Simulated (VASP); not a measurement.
# CmC (P-6m2) in VASP: settings compared

CmC is run at these levels: PBE, r2SCAN; tasks: single point.

Program: VASP 6.6.1. These are calculated values, not measurements. Logs are shortened: lines on timing, memory, paths and dates and some standing lists are left out, and cuts for length are marked.

## Step 1: The cell of the first run

Symmetry: P-6m2, No. 187, hexagonal system. Conventional cell: a = 3.619 Å, b = 3.619 Å, c = 3.532 Å, α = 90.00°, β = 90.00°, γ = 120.00°. Within 3.7 Å of Cm (site symmetry -6m2) lie 6 C at 2.74 Å and 8 Cm at 3.53 to 3.62 Å. C (site symmetry -6m2) has 6 Cm at 2.74 Å and 8 C at 3.53 to 3.62 Å within 3.7 Å.

## Step 2: Single point, PBE, collinear spin

Input file INCAR:

```
SYSTEM = CmC
PREC = Accurate
ENCUT = 520
EDIFF = 1E-6
ISMEAR = 0
SIGMA = 0.05
LREAL = .FALSE.
LASPH = .TRUE.
NELM = 150
ALGO = Normal
ISIF = 2
LWAVE = .FALSE.
LCHARG = .FALSE.
ISPIN = 2
MAGMOM = 6 0
LORBIT = 11
LMAXMIX = 6
GGA = PE
NBANDS = 22
```

Input file KPOINTS:

```
Automatic mesh
0
G
  6 6 6
  0 0 0
```

Input file POSCAR:

```
CmC
1.0
    3.6194845531      0.0000000000      0.0000000000
   -1.8097422766      3.1345655716      0.0000000000
    0.0000000000      0.0000000000      3.5324375997
Cm C
1 1
Direct
    0.0000000000      0.0000000000      0.0000000000
    0.6666666667      0.3333333333      0.5000000000
```

Potentials or basis: VASP PAW PBE potentials, release 64 (Cm, C).

On the command line:

```console
> cat potpaw_PBE.64/Cm/POTCAR potpaw_PBE.64/C/POTCAR > POTCAR
> mpirun -np 1 vasp_std > vasp.out
```

OUTCAR:

```text
SYSTEM = CmC
   PREC = Accurate
   ENCUT = 520
   EDIFF = 1E-6
   ISMEAR = 0
   LREAL = .FALSE.
   LASPH = .TRUE.
   NELM = 150
   ISIF = 2
   ISPIN = 2
   LORBIT = 11
   GGA = PE

 ion  position               nearest neighbor table
   1  0.000  0.000  0.000-   2 2.74   2 2.74   2 2.74   2 2.74   2 2.74   2 2.74
   2  0.667  0.333  0.500-   1 2.74   1 2.74   1 2.74   1 2.74   1 2.74   1 2.74

  LATTYP: Found a hexagonal cell.
 ALAT       =     3.6194845531
 C/A-ratio  =     0.9759504559

  Lattice vectors:

 A1 = (   3.6194845531,   0.0000000000,   0.0000000000)
 A2 = (  -1.8097422766,   3.1345655716,   0.0000000000)
 A3 = (   0.0000000000,   0.0000000000,   3.5324375997)

Analysis of symmetry for initial positions (statically):
=====================================================================
 Subroutine PRICEL returns:
 Original cell was already a primitive cell.

 Routine SETGRP: Setting up the symmetry group for a
 hexagonal supercell.

 Subroutine GETGRP returns: Found 12 space group operations
 (whereof 12 operations were pure point group operations)
 out of a pool of 24 trial point group operations.

The static configuration has the point symmetry D_3h.

Analysis of symmetry for dynamics (positions and initial velocities):
=====================================================================
 Subroutine PRICEL returns:
 Original cell was already a primitive cell.

 Routine SETGRP: Setting up the symmetry group for a
 hexagonal supercell.

 Subroutine GETGRP returns: Found 12 space group operations
 (whereof 12 operations were pure point group operations)
 out of a pool of 24 trial point group operations.

The dynamic configuration has the point symmetry D_3h.

Analysis of structural, dynamic, and magnetic symmetry:
=====================================================================
 Subroutine PRICEL returns:
 Original cell was already a primitive cell.

 Routine SETGRP: Setting up the symmetry group for a
 hexagonal supercell.

 Subroutine GETGRP returns: Found 12 space group operations
 (whereof 12 operations were pure point group operations)
 out of a pool of 24 trial point group operations.

The overall configuration has the point symmetry D_3h.

 Subroutine INISYM returns: Found 12 space group operations
 (whereof 12 operations are pure point group operations),
[... 115 lines left out ...]
     AMIX     =   0.40;   BMIX     =  1.00
     AMIX_MAG =   1.60;   BMIX_MAG =  1.00
  volume/ion in A,a.u.               =      20.04       135.23
  Fermi-wavevector in a.u.,A,eV,Ry     =   1.340447  2.533077 24.446910  1.796797
  Thomas-Fermi vector in A             =   2.468759
   LORBIT       =     11    0 simple, 1 ext, 2 COOP (PROOUT), +10 PAW based schemes
   GGA     = PE    functional components
   LHFCALC =     F    Hartree Fock is set to
   AEXX    =    0.0000 exact exchange contribution
   IVDW    =     0    specifies the selected vdW correction
   LEPSILON=     F    determine dielectric tensor
   LRPA    =     F    only Hartree local field effects (RPA)
 spin polarized calculation
 Gauss-broadening in eV      SIGMA  =   0.05
  energy-cutoff  :      520.00
  volume of cell :       40.08
 maximum number of plane-waves:      1093
 NGX is ok and might be reduce to    28
   NGX = 13   NGY = 13   NGZ = 13

 number of electron      22.0000000 magnetization       6.0178692

 Free energy of the ion-electron system (eV)
  ---------------------------------------------------
  ext. energy  EPLUGINS =         0.00000000
  ---------------------------------------------------
  free energy    TOTEN  =       -25.67743950 eV

  energy without entropy =      -25.67467090  energy(sigma->0) =      -25.67605520

 E-fermi :   7.5743     XC(G=0): -10.8588

 val. band max:        7.5717197915   @ k =   0.3333   0.1667   0.0000
 cond. band min:       7.5909702615   @ k =   0.3333   0.1667   0.3333
 fundamental gap:      0.0192504700
 Fermi energy:         7.5742928563

 spin component 1

 k-point     1 :       0.0000    0.0000    0.0000
  band No.  band energies     occupation
      1     -43.8975      1.00000
      2     -13.3840      1.00000
      3     -13.3840      1.00000
      4     -13.3437      1.00000
      5      -2.0025      1.00000
      6       4.9371      1.00000
[... 589 lines left out ...]
     21      17.4907      0.00000
     22      19.1833      0.00000

 [... further k-points ...]

 spin component 2

 k-point     1 :       0.0000    0.0000    0.0000
  band No.  band energies     occupation
      1     -40.2854      1.00000
      2     -10.7181      1.00000
      3     -10.7181      1.00000
      4     -10.7119      1.00000
      5      -2.6096      1.00000
      6       6.9381      1.00000
[... 589 lines left out ...]
     21      18.6771      0.00000
     22      19.5478      0.00000

 [... further k-points ...]

------------------------ aborting loop because EDIFF is reached ----------------------------------------

  FORCE on cell =-STRESS in cart. coord.  units (eV):
  Direction    XX          YY          ZZ          XY          YZ          ZX
  --------------------------------------------------------------------------------------
  -------------------------------------------------------------------------------------
  Total       -2.6767499     -2.6767499     -5.5936348      0.0000000      0.0000000      0.0000000
  in kB     -107.0088751   -107.0088751   -223.6176618      0.0000000      0.0000000      0.0000000
  external PRESSURE =    -145.8784707 kB  Pullay stress =       0.0000000 kB

 VOLUME and BASIS-vectors are now :
 -----------------------------------------------------------------------------
  energy-cutoff  :      520.00
  volume of cell :       40.08
      direct lattice vectors                 reciprocal lattice vectors
     3.619484553  0.000000000  0.000000000     0.276282433  0.159511737  0.000000000
    -1.809742277  3.134565572  0.000000000     0.000000000  0.319023475  0.000000000
     0.000000000  0.000000000  3.532437600     0.000000000  0.000000000  0.283090634

 POSITION                                       TOTAL-FORCE (eV/Angst)
 -----------------------------------------------------------------------------------
      0.00000      0.00000      0.00000         0.000000      0.000000      0.000000
      1.80974      1.04486      1.76622         0.000000      0.000000      0.000000
 -----------------------------------------------------------------------------------
    total drift:                               -0.000000      0.000000      0.000000

  FREE ENERGIE OF THE ION-ELECTRON SYSTEM (eV)
  ---------------------------------------------------
  free  energy   TOTEN  =       -25.6774394982 eV

  energy  without entropy=      -25.6746709041  energy(sigma->0) =      -25.67605520

 total charge

# of ion       s       p       d       f       tot
--------------------------------------------------
    1        2.181   6.231   0.696   6.997  16.105
    2        0.901   1.277   0.000   0.000   2.178
--------------------------------------------------
tot          3.082   7.508   0.696   6.997  18.283

 magnetization (x)

# of ion       s       p       d       f       tot
--------------------------------------------------
    1        0.035  -0.117   0.117   6.501   6.536
    2       -0.027  -0.413   0.000   0.000  -0.439
--------------------------------------------------
tot          0.009  -0.530   0.117   6.501   6.097
```

stdout:

```text
POSCAR found type information on POSCAR CmC
 POSCAR found :  2 types and       2 ions
 scaLAPACK will be used
 LDA part: xc-table for (Slater+PW92), standard interpolation
 POSCAR, INCAR and KPOINTS ok, starting setup
 FFT: planning ... GRIDC
 FFT: planning ... GRID_SOFT
 FFT: planning ... GRID
 WAVECAR not read
 entering main loop
```

Wall time 64 s (1 thread of Intel Xeon Platinum 8488C (Sapphire Rapids), shared host); peak memory 0.21 GiB.

What came out:

- Free energy: -25.6774 eV
- Pressure: -14.6 GPa
- Band gap on the k mesh: zero (filled and empty bands overlap)
- Net moment: 6.02 μB per cell
- Site moments: Cm +6.54; C -0.44 μB
- Valence electrons inside the program's atomic spheres: Cm 16.11; C 2.18

Caveat: the magnetic or orbital state may not be the lowest; the stress differs along the axes, from -22 to -11 GPa; spin-orbit coupling is left out, which moves the levels of the heavy elements.

## Step 3: Single point, r2SCAN, collinear spin

This run uses another cell than the first one, of 16.72 Å³/atom.

Input file POSCAR:

```
CmC
1.0
    3.4834496051      0.0000000000      0.0000000000
   -1.7417248026      3.0167558508      0.0000000000
    0.0000000000      0.0000000000      3.1817921410
Cm C
1 1
Direct
    0.0000000000      0.0000000000      0.0000000000
    0.6666666667      0.3333333333      0.5000000000
```

Input file INCAR.step1:

```
SYSTEM = CmC
PREC = Accurate ; ENCUT = 520
ISMEAR = 0 ; SIGMA = 0.05
LREAL = .FALSE. ; LASPH = .TRUE.
NELM = 150 ; ISPIN = 2
MAGMOM = 6.99 0 ; LMAXMIX = 6
NBANDS = 22 ; GGA = PE
ALGO = Normal ; EDIFF = 1E-4
LWAVE = .TRUE. ; LCHARG = .FALSE.
```

Input file INCAR.step2:

```
SYSTEM = CmC
PREC = Accurate ; ENCUT = 520
EDIFF = 1E-6 ; ISMEAR = 0
SIGMA = 0.05 ; LREAL = .FALSE.
LASPH = .TRUE. ; NELM = 150
ALGO = Normal ; ISIF = 2
LWAVE = .FALSE. ; LCHARG = .FALSE.
ISPIN = 2 ; MAGMOM = 6.99 0
LORBIT = 11 ; LMAXMIX = 6
METAGGA = R2SCAN ; LMIXTAU = .TRUE.
NBANDS = 22 ; ISTART = 1
```

Input file KPOINTS:

```
regular mesh
0
G
  12 12 10
  0 0 0
```

Potentials or basis: VASP PAW PBE potentials, release 64 (Cm, C).

On the command line:

```console
> cat potpaw_PBE.64/Cm/POTCAR potpaw_PBE.64/C/POTCAR > POTCAR
> cp INCAR.step1 INCAR
> mpirun -np 1 vasp_std > vasp.out
> cp INCAR.step2 INCAR
> mpirun -np 1 vasp_std > vasp.out
```

Wall time 6.6 min (1 thread of Intel Xeon Platinum 8488C (Sapphire Rapids), shared host); peak memory 0.3 GiB.

Results (log left out):

- Free energy: -104.1070 eV
- Pressure: -1.0 GPa
- Band gap on the k mesh: zero (filled and empty bands overlap)
- Net moment: 6.02 μB per cell
- Site moments: Cm +6.34; C -0.51 μB
- Valence electrons inside the program's atomic spheres: Cm 16.42; C 2.28

Stress tensor (GPa, compression positive):
```
-1.01  0.00  0.00
 0.00 -1.01  0.00
 0.00  0.00 -0.88
```

Levels at points of the mesh, in eV from the Fermi level:
Spin up:
```
           k point  band 12  band 13  band 14  band 15  band 16  band 17
(0.00, 0.00, 0.00)    -2.21    -0.86    -0.70    -0.70     2.71     4.66
(0.50, 0.00, 0.00)    -2.32    -2.17    -0.22     0.20     1.86     6.69
(0.00, 0.00, 0.50)    -2.21    -2.20     0.70     0.70     2.93     2.93
(0.50, 0.00, 0.50)    -2.32    -2.22    -1.42    -0.40     3.39     7.67
```
Spin down:
```
           k point  band 6  band 7  band 8  band 9  band 10  band 11
(0.00, 0.00, 0.00)   -1.51   -1.51    0.07    0.82     1.38     2.55
(0.50, 0.00, 0.00)   -3.66   -1.24   -0.64    1.13     2.27     2.31
(0.00, 0.00, 0.50)   -4.71   -1.50   -1.50    1.79     2.33     3.20
(0.50, 0.00, 0.50)   -2.80   -2.37   -2.05    2.46     2.50     2.61
```

Caveat: the magnetic or orbital state may not be the lowest; the PAW data sets were made with another functional, which shifts forces and pressure a little; spin-orbit coupling is left out, which moves the levels of the heavy elements.

## Step 4: Single point, PBE, collinear spin

Input file INCAR:

```
SYSTEM = CmC
PREC = Accurate
ENCUT = 1300
EDIFF = 1E-6
ISMEAR = 0
SIGMA = 0.05
LREAL = .False.
LASPH = .True.
NELM = 200
ALGO = Normal
ISIF = 2
LWAVE = .False.
LCHARG = .False.
ISPIN = 2
MAGMOM = 6 0
LORBIT = 11
LMAXMIX = 6
GGA = PE
NBANDS = 22
GGA_COMPAT = .False.
```

Input file KPOINTS:

```
regular mesh
0
Gamma
  6 6 6
  0 0 0
```

Input file POSCAR:

```
CmC
1.0
    3.6194845531      0.0000000000      0.0000000000
   -1.8097422766      3.1345655716      0.0000000000
    0.0000000000      0.0000000000      3.5324375997
Cm C
1 1
Direct
    0.0000000000      0.0000000000      0.0000000000
    0.6666666667      0.3333333333      0.5000000000
```

Potentials or basis: VASP PAW PBE potentials, release 64 (Cm, C_h).

On the command line:

```console
> cat potpaw_PBE.64/Cm/POTCAR potpaw_PBE.64/C_h/POTCAR > POTCAR
> mpirun -np 1 vasp_std > vasp.out
```

Wall time 5.1 min (1 thread of Intel Xeon Platinum 8259CL at 2.50GHz (Skylake/Cascade Lake), shared host); peak memory 0.46 GiB.

Results (log left out):

- Free energy: -25.6807 eV
- Pressure: -14.2 GPa
- Band gap on the k mesh: zero (filled and empty bands overlap)
- Net moment: 6.02 μB per cell
- Site moments: Cm +6.54; C -0.28 μB
- Valence electrons inside the program's atomic spheres: Cm 16.10; C 1.28

Stress tensor (GPa, compression positive):
```
-10.38   0.00   0.00
  0.00 -10.38   0.00
  0.00   0.00 -21.97
```

Levels at points of the mesh, in eV from the Fermi level:
Spin up:
| k point | band 11 | band 12 | band 13 | band 14 | band 15 | band 16 | band 17 | band 18 |
| --- | --- | --- | --- | --- | --- | --- | --- | --- |
| (0.00, 0.00, 0.00) | -2.18 | -1.99 | -0.57 | -0.07 | -0.07 | 1.73 | 3.35 | 5.72 |
| (0.50, 0.00, 0.00) | -2.06 | -2.04 | -1.97 | -0.19 | 0.05 | 1.60 | 5.46 | 5.98 |
| (0.00, 0.00, 0.50) | -1.99 | -1.98 | -1.98 | 1.02 | 1.02 | 2.57 | 2.57 | 4.81 |
| (0.50, 0.00, 0.50) | -2.16 | -2.05 | -1.99 | -0.69 | -0.65 | 2.33 | 6.01 | 7.15 |
Spin down:
| k point | band 4 | band 5 | band 6 | band 7 | band 8 | band 9 | band 10 | band 11 | band 12 | band 13 |
| --- | --- | --- | --- | --- | --- | --- | --- | --- | --- | --- |
| (0.00, 0.00, 0.00) | -18.29 | -10.18 | -0.64 | -0.64 | -0.09 | 0.51 | 0.90 | 1.56 | 1.56 | 1.67 |
| (0.50, 0.00, 0.00) | -18.13 | -8.52 | -3.15 | -1.03 | -0.37 | 1.07 | 1.32 | 1.39 | 1.79 | 1.79 |
| (0.00, 0.00, 0.50) | -18.21 | -8.08 | -4.00 | -0.67 | -0.67 | 0.96 | 1.33 | 1.88 | 1.88 | 1.90 |
| (0.50, 0.00, 0.50) | -18.41 | -8.89 | -2.13 | -1.66 | -1.31 | 1.36 | 1.44 | 1.51 | 1.74 | 1.78 |

Caveat: the magnetic or orbital state may not be the lowest; the stress differs along the axes, from -22 to -10 GPa; spin-orbit coupling is left out, which moves the levels of the heavy elements.

## Step 5: Overview

```csv
level,potentials or basis,cell,k mesh,cutoff (eV),gap on the mesh (eV),pressure (GPa),moment (μB)
PBE,"VASP PAW PBE potentials, release 64 (Cm, C)","a = 3.619, b = 3.619, c = 3.532 Å, angles 90.0, 90.0, 120.0°, 2 atoms",6 × 6 × 6,520,none,-14.6,6.02
r2SCAN,"VASP PAW PBE potentials, release 64 (Cm, C)","a = 3.483, b = 3.483, c = 3.182 Å, angles 90.0, 90.0, 120.0°, 2 atoms",12 × 12 × 10,520,none,-1.0,6.02
PBE,"VASP PAW PBE potentials, release 64 (Cm, C_h)","a = 3.619, b = 3.619, c = 3.532 Å, angles 90.0, 90.0, 120.0°, 2 atoms",6 × 6 × 6,1300,none,-14.2,6.02
```

Alike in all rows: task single point; spin collinear; smearing gaussian 0.05 eV.

Caveats: the magnetic or orbital state may not be the lowest; spin-orbit coupling is left out, which moves the levels of the heavy elements; the stress differs along the axes, from -22 to -11 GPa (at least some runs); the PAW data sets were made with another functional, which shifts forces and pressure a little (at least some runs); the stress differs along the axes, from -22 to -10 GPa (at least some runs).

Absolute energies hang on the potentials; compare differences alone.

The gap in the log of VASP goes by the Fermi energy; the results here count the filled bands.